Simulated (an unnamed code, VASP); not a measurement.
**One calculation of TiN, two programs**

```xyz
2
Lattice="0.0000 2.0866 2.0866 2.0866 0.0000 2.0866 2.0866 2.0866 0.0000" Properties=species:S:1:pos:R:3 pbc="T T T"
Ti    0.0000    0.0000    0.0000
N     2.0866    2.0866    2.0866
```

Alike in both runs: functional LDA; k mesh 16 × 16 × 16; occupations fermi-dirac, width 0.15 eV; no spin polarisation.

The unnamed code relaxed the structure, and its values are those at the end. VASP's run is a single point on that final structure, the one shown.

|  | VASP | unnamed code |
| --- | --- | --- |
| version | VASP 6.6.1 | unnamed code |
| potentials or method | VASP PAW LDA potentials, release 64 (Ti_sv, N_h) | scalar-relativistic, plane waves, PAW |
| plane-wave cutoff (eV) | 1330 | 420 |
| valence electrons in the cell | 17 | 17 |

The unnamed code gave:

```
gap on the k mesh at the Fermi level (eV) : none
pressure (GPa)                            : 0.0
```

Task: What did VASP give for the same quantities?

Result: gap on the k mesh at the Fermi level (eV): none; pressure (GPa): 1.0.

The unnamed code warns that its potentials were made for another functional, while VASP's fit it. LDA's correlation is that of Perdew and Zunger in VASP and of Perdew and Wang (1992) in the unnamed code. A gap of «none» marks a metal or a gap that the smearing closes.

Run times:

- unnamed code: 2.9 s of wall time on 4 threads of an AMD EPYC 7R43 (Zen 3), started by `dft run input.yaml --threads 4 --pin off --max-ram 10240MiB --backend cpu --events-out ev --progress --plain --runs-dir out`.

Each run was timed once on a shared host, so it is rough. The unnamed code's time covers its whole relaxation, of 4 steps. The unnamed code was a development build. These times show the scale of the cost.
